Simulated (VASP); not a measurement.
# ZnS (F-43m) in VASP: notebook

Runs on ZnS. Level: PBE. Tasks: single point.

All numbers are computed with VASP 6.6.1; they aren't measurements. Logs are shortened: lines on timing, memory, paths and dates and some standing lists are left out, and cuts for length are marked.

### 1 The cell of the first run

Symmetry: F-43m, No. 216, cubic system. Conventional cell: a = 5.497 Å, b = 5.497 Å, c = 5.497 Å, α = 90.00°, β = 90.00°, γ = 90.00°. Zn (site symmetry -43m) has 4 S at 2.38 Å within 3.1 Å. S (site symmetry -43m) has 4 Zn at 2.38 Å within 3.1 Å.

### 2 Single point, PBE (20.77 Å³/atom)

INCAR

```
PREC = Accurate
ENCUT = 500
EDIFF = 1E-6
ISMEAR = 0
SIGMA = 0.02
LREAL = False
LASPH = True
NELM = 120
ALGO = Normal
ISIF = 2
LWAVE = False
LCHARG = False
GGA = PE
NBANDS = 16
GGA_COMPAT = False
```

KPOINTS

```
regular mesh
0
Gamma
  10 10 10
```

POSCAR

```
ZnS
1.0
    0.0000000000      2.7486143387      2.7486143387
    2.7486143387      0.0000000000      2.7486143387
    2.7486143387      2.7486143387      0.0000000000
Zn S
1 1
Direct
    0.2500000000      0.2500000000      0.2500000000
    0.0000000000      0.0000000000      0.0000000000
```

Potentials or basis: VASP PAW PBE potentials, release 64 (Zn, S).

Command:

```console
> cat potpaw_PBE.64/Zn/POTCAR potpaw_PBE.64/S/POTCAR > POTCAR
> mpirun -np 1 vasp_std > vasp.out
```

OUTCAR:

```text
PREC = Accurate
   ENCUT = 500
   EDIFF = 1E-6
   ISMEAR = 0
   LREAL = False
   LASPH = True
   NELM = 120
   ISIF = 2
   GGA = PE

 ion  position               nearest neighbor table
   1  0.250  0.250  0.250-   2 2.38   2 2.38   2 2.38   2 2.38
   2  0.000  0.000  0.000-   1 2.38   1 2.38   1 2.38   1 2.38

  LATTYP: Found a face centered cubic cell.
 ALAT       =     5.4972286774

  Lattice vectors:

 A1 = (   0.0000000000,   2.7486143387,   2.7486143387)
 A2 = (   2.7486143387,   0.0000000000,   2.7486143387)
 A3 = (   2.7486143387,   2.7486143387,   0.0000000000)

Analysis of symmetry for initial positions (statically):
=====================================================================
 Subroutine PRICEL returns:
 Original cell was already a primitive cell.

 Routine SETGRP: Setting up the symmetry group for a
 face centered cubic supercell.

 Subroutine GETGRP returns: Found 24 space group operations
 (whereof 24 operations were pure point group operations)
 out of a pool of 48 trial point group operations.

The static configuration has the point symmetry T_d .

Analysis of symmetry for dynamics (positions and initial velocities):
=====================================================================
 Subroutine PRICEL returns:
 Original cell was already a primitive cell.

 Routine SETGRP: Setting up the symmetry group for a
 face centered cubic supercell.

 Subroutine GETGRP returns: Found 24 space group operations
 (whereof 24 operations were pure point group operations)
 out of a pool of 48 trial point group operations.

The dynamic configuration has the point symmetry T_d .

 Subroutine INISYM returns: Found 24 space group operations
 (whereof 24 operations are pure point group operations),
 and found     1 'primitive' translations

----------------------------------------------------------------------------------------

                                     Primitive cell

  volume of cell :      41.5309

  direct lattice vectors                    reciprocal lattice vectors
     0.000000000  2.748614339  2.748614339    -0.181909842  0.181909842  0.181909842
     2.748614339  0.000000000  2.748614339     0.181909842 -0.181909842  0.181909842
     2.748614339  2.748614339  0.000000000     0.181909842  0.181909842 -0.181909842

  length of vectors
     3.887127676  3.887127676  3.887127676     0.315077089  0.315077089  0.315077089

  position of ions in fractional coordinates (direct lattice)
     0.250000000  0.250000000  0.250000000
     0.000000000  0.000000000  0.000000000

  ion indices of the primitive-cell ions
   primitive index   ion index
                 1           1
                 2           2

----------------------------------------------------------------------------------------

 KPOINTS: regular mesh

Automatic generation of k-mesh.
 Grid dimensions read from file:
 generate k-points for:   10   10   10

 Generating k-lattice:

  Cartesian coordinates                     Fractional coordinates (reciprocal lattice)
    -0.018190984  0.018190984  0.018190984     0.100000000  0.000000000  0.000000000
     0.018190984 -0.018190984  0.018190984     0.000000000  0.100000000  0.000000000
     0.018190984  0.018190984 -0.018190984     0.000000000  0.000000000  0.100000000

  Length of vectors
     0.031507709  0.031507709  0.031507709

  Shift w.r.t. Gamma in fractional coordinates (k-lattice)
     0.000000000  0.000000000  0.000000000

 Subroutine IBZKPT returns following result:
 ===========================================

 Found     47 irreducible k-points:

 Following reciprocal coordinates:
            Coordinates               Weight
  0.000000  0.000000  0.000000      1.000000
  0.100000  0.000000  0.000000      8.000000
  0.200000  0.000000  0.000000      8.000000
  0.300000  0.000000  0.000000      8.000000
  0.400000  0.000000  0.000000      8.000000
  0.500000  0.000000  0.000000      4.000000
[... 16 lines left out ...]
  0.300000  0.300000  0.000000      6.000000
  0.400000  0.300000  0.000000     24.000000
 [... further k-points ...]
   k-points           NKPTS =     47   k-points in BZ     NKDIM =     47   number of bands    NBANDS=     16
   number of dos      NEDOS =    301   number of ions     NIONS =      2
   total plane-waves  NPLWV =  21952
   dimension x,y,z NGX =    28 NGY =   28 NGZ =   28
   dimension x,y,z NGXF=    56 NGYF=   56 NGZF=   56
   ions per type =               1   1
   NGX,Y,Z   is equivalent  to a cutoff of  11.98, 11.98, 11.98 a.u.
   NGXF,Y,Z  is equivalent  to a cutoff of  23.95, 23.95, 23.95 a.u.
 SYSTEM =  unknown system
   PREC   = accura    normal or accurate (medium, high low for compatibility)
   ISTART =      0    job   : 0-new  1-cont  2-samecut
   ICHARG =      2    charge: 1-file 2-atom 10-const
   ISPIN  =      1    spin polarized calculation?
   LNONCOLLINEAR =      F non collinear calculations
   LSORBIT =      F    spin-orbit coupling
   LASPH  =      T    aspherical Exc in radial PAW
   ENCUT  =  500.0 eV  36.75 Ry    6.06 a.u.   7.09  7.09  7.09*2*pi/ulx,y,z
   NELM   =    120;   NELMIN=  2; NELMDL= -5     # of ELM steps
   EDIFF  = 0.1E-05   stopping-criterion for ELM
   LREAL  =      F    real-space projection
   EDIFFG = 0.1E-04   stopping-criterion for IOM
   NSW    =      0    number of steps for IOM
   IBRION =     -1    ionic relax: 0-MD 1-quasi-New 2-CG
   NFREE  =      0    steps in history (QN), initial steepest desc. (CG)
   ISIF   =      2    stress and relaxation
   ISYM   =      2    0-nonsym 1-usesym 2-fastsym
   POTIM  = 0.5000    time-step for ionic-motion
   TEBEG  =    0.0;   TEEND  =   0.0 temperature during run
   PSTRESS=    0.0 pullay stress
   NELECT =      18.0000    total number of electrons
   NUPDOWN=      -1.0000    fix difference up-down
   EMIN   =  10.00;   EMAX   =-10.00  energy-range for DOS
   EFERMI =   0.00;   METHOD = LEGACY
   ISMEAR =     0;   SIGMA  =   0.02  broadening in eV -4-tet -1-fermi 0-gaus
   EFERMI_NEDOS =   21; number of points for ismear=-14 and -15
   IALGO  =     38    algorithm
   IMIX   =      4    mixing-type and parameters
     AMIX     =   0.40;   BMIX     =  1.00
     AMIX_MAG =   1.60;   BMIX_MAG =  1.00
  volume/ion in A,a.u.               =      20.77       140.13
  Fermi-wavevector in a.u.,A,eV,Ry     =   1.238916  2.341212 20.883757  1.534913
  Thomas-Fermi vector in A             =   2.373421
   LORBIT       =      0    0 simple, 1 ext, 2 COOP (PROOUT), +10 PAW based schemes
   GGA     = PE    functional components
   LHFCALC =     F    Hartree Fock is set to
   AEXX    =    0.0000 exact exchange contribution
   IVDW    =     0    specifies the selected vdW correction
   LEPSILON=     F    determine dielectric tensor
   LRPA    =     F    only Hartree local field effects (RPA)
 non-spin polarized calculation
 Gauss-broadening in eV      SIGMA  =   0.02
  energy-cutoff  :      500.00
  volume of cell :       41.53
 maximum number of plane-waves:      1073
   NGX = 15   NGY = 15   NGZ = 15

 number of electron      17.9999990 magnetization

 Free energy of the ion-electron system (eV)
  ---------------------------------------------------
  ext. energy  EPLUGINS =         0.00000000
  ---------------------------------------------------
  free energy    TOTEN  =        -6.84625449 eV

  energy without entropy =       -6.84625449  energy(sigma->0) =       -6.84625449

 E-fermi :   1.7832     XC(G=0):  -9.3906

 val. band max:        1.6426848853   @ k =   0.0000   0.0000   0.0000
 cond. band min:       3.5352240878   @ k =   0.0000   0.0000   0.0000
 fundamental gap:      1.8925392025
 Fermi energy:         1.7832069787

 k-point     1 :       0.0000    0.0000    0.0000
  band No.  band energies     occupation
      1     -11.1536      2.00000
      2      -4.5067      2.00000
      3      -4.5067      2.00000
      4      -4.5067      2.00000
      5      -4.0674      2.00000
      6      -4.0674      2.00000
[... 8 lines left out ...]
     15      13.3429      0.00000
     16      13.3429      0.00000

 k-point     2 :       0.1000    0.0000    0.0000
  band No.  band energies     occupation
      1     -11.0847      2.00000
      2      -4.5041      2.00000
      3      -4.4944      2.00000
      4      -4.4944      2.00000
      5      -4.0684      2.00000
      6      -4.0684      2.00000
[... 8 lines left out ...]
     15      12.9172      0.00000
     16      13.8107      0.00000

 k-point     3 :       0.2000    0.0000    0.0000
  band No.  band energies     occupation
      1     -10.8952      2.00000
      2      -4.4797      2.00000
      3      -4.4639      2.00000
      4      -4.4639      2.00000
      5      -4.0683      2.00000
      6      -4.0683      2.00000
[... 8 lines left out ...]
     15      12.5120      0.00000
     16      13.9966      0.00000

 k-point     4 :       0.3000    0.0000    0.0000
  band No.  band energies     occupation
      1     -10.6395      2.00000
      2      -4.4312      2.00000
      3      -4.4312      2.00000
      4      -4.3863      2.00000
      5      -4.0611      2.00000
      6      -4.0611      2.00000
[... 8 lines left out ...]
     15      12.8524      0.00000
     16      13.4598      0.00000

 k-point     5 :       0.4000    0.0000    0.0000
  band No.  band energies     occupation
      1     -10.4112      2.00000
      2      -4.4102      2.00000
      3      -4.4102      2.00000
      4      -4.1586      2.00000
      5      -4.0480      2.00000
      6      -4.0480      2.00000
[... 8 lines left out ...]
     15      13.9390      0.00000
     16      13.9390      0.00000

 k-point     6 :       0.5000    0.0000    0.0000
  band No.  band energies     occupation
      1     -10.3180      2.00000
      2      -4.4036      2.00000
      3      -4.4036      2.00000
      4      -4.0410      2.00000
      5      -4.0410      2.00000
      6      -3.8826      2.00000
[... 8 lines left out ...]
     15      14.9143      0.00000
     16      14.9143      0.00000

 k-point     7 :       0.1000    0.1000    0.0000
  band No.  band energies     occupation
      1     -11.0617      2.00000
      2      -4.5155      2.00000
      3      -4.4840      2.00000
      4      -4.4840      2.00000
      5      -4.0768      2.00000
      6      -4.0612      2.00000
[... 8 lines left out ...]
     15      13.4707      0.00000
     16      14.0727      0.00000

 k-point     8 :       0.2000    0.1000    0.0000
  band No.  band energies     occupation
      1     -10.9122      2.00000
      2      -4.5103      2.00000
      3      -4.4537      2.00000
      4      -4.4534      2.00000
      5      -4.0836      2.00000
      6      -4.0555      2.00000
[... 8 lines left out ...]
     15      13.3437      0.00000
     16      14.8521      0.00000

 k-point     9 :       0.3000    0.1000    0.0000
  band No.  band energies     occupation
      1     -10.6773      2.00000
      2      -4.4657      2.00000
      3      -4.4179      2.00000
      4      -4.4018      2.00000
      5      -4.0796      2.00000
      6      -4.0480      2.00000
[... 8 lines left out ...]
     15      13.5107      0.00000
     16      14.4212      0.00000
[... 172 lines left out ...]
 k-point    19 :       0.5000    0.2000    0.0000
  band No.  band energies     occupation
      1     -10.2299      2.00000
      2      -4.4073      2.00000
      3      -4.3363      2.00000
      4      -4.1643      2.00000
      5      -4.0339      2.00000
      6      -3.9140      2.00000
[... 8 lines left out ...]
     15      14.9792      0.00000
     16      15.9351      0.00000

 k-point    20 :      -0.4000    0.2000    0.0000
  band No.  band energies     occupation
      1     -10.2087      2.00000
      2      -4.3952      2.00000
      3      -4.3446      2.00000
      4      -4.1014      2.00000
      5      -4.0533      2.00000
      6      -3.8659      2.00000
[... 8 lines left out ...]
     15      13.5671      0.00000
     16      15.8698      0.00000

 k-point    21 :      -0.3000    0.2000    0.0000
  band No.  band energies     occupation
      1     -10.3379      2.00000
      2      -4.3940      2.00000
      3      -4.3709      2.00000
      4      -4.2093      2.00000
      5      -4.0756      2.00000
      6      -4.0076      2.00000
[... 8 lines left out ...]
     15      14.5776      0.00000
     16      15.8693      0.00000

 k-point    22 :      -0.2000    0.2000    0.0000
  band No.  band energies     occupation
      1     -10.5528      2.00000
      2      -4.4101      2.00000
      3      -4.4095      2.00000
      4      -4.3750      2.00000
      5      -4.0855      2.00000
      6      -4.0339      2.00000
[... 8 lines left out ...]
     15      14.3191      0.00000
     16      15.9373      0.00000

 k-point    23 :       0.3000    0.3000    0.0000
  band No.  band energies     occupation
      1     -10.4675      2.00000
      2      -4.5251      2.00000
      3      -4.3276      2.00000
      4      -4.3276      2.00000
      5      -4.0905      2.00000
      6      -4.0246      2.00000
[... 8 lines left out ...]
     15      14.4016      0.00000
     16      17.8880      0.00000

 k-point    24 :       0.4000    0.3000    0.0000
  band No.  band energies     occupation
      1     -10.2872      2.00000
      2      -4.4898      2.00000
      3      -4.2881      2.00000
      4      -4.2780      2.00000
      5      -4.0387      2.00000
      6      -4.0179      2.00000
[... 8 lines left out ...]
     15      14.9135      0.00000
     16      17.1406      0.00000

 [... further k-points ...]
[... 5 lines left out ...]
  --------------------------------------------------------------------------------------
  -------------------------------------------------------------------------------------
  Total       -0.4648825     -0.4648825     -0.4648825     -0.0000000     -0.0000000      0.0000000
  in kB      -17.9342149    -17.9342149    -17.9342149     -0.0000000     -0.0000000      0.0000000
  external PRESSURE =     -17.9342149 kB  Pullay stress =       0.0000000 kB

 VOLUME and BASIS-vectors are now :
 -----------------------------------------------------------------------------
  energy-cutoff  :      500.00
  volume of cell :       41.53
      direct lattice vectors                 reciprocal lattice vectors
     0.000000000  2.748614339  2.748614339    -0.181909842  0.181909842  0.181909842
     2.748614339  0.000000000  2.748614339     0.181909842 -0.181909842  0.181909842
     2.748614339  2.748614339  0.000000000     0.181909842  0.181909842 -0.181909842

 POSITION                                       TOTAL-FORCE (eV/Angst)
 -----------------------------------------------------------------------------------
      1.37431      1.37431      1.37431        -0.000000     -0.000000     -0.000000
      0.00000      0.00000      0.00000         0.000000      0.000000      0.000000
 -----------------------------------------------------------------------------------
    total drift:                               -0.000000     -0.000000     -0.000001

  FREE ENERGIE OF THE ION-ELECTRON SYSTEM (eV)
  ---------------------------------------------------
  free  energy   TOTEN  =        -6.8462544910 eV

  energy  without entropy=       -6.8462544910  energy(sigma->0) =       -6.84625449
```

It took 18 s on 1 thread of Intel Xeon 8481C, shared host; peak memory 0.17 GiB.

What came out:

```
Free energy            : -6.8463 eV
Pressure               : -1.8 GPa
Band gap on the k mesh : 1.89 eV
```

A hybrid or GW would open this gap; PBE tends to underestimate it.

[end of part 1 of 2]
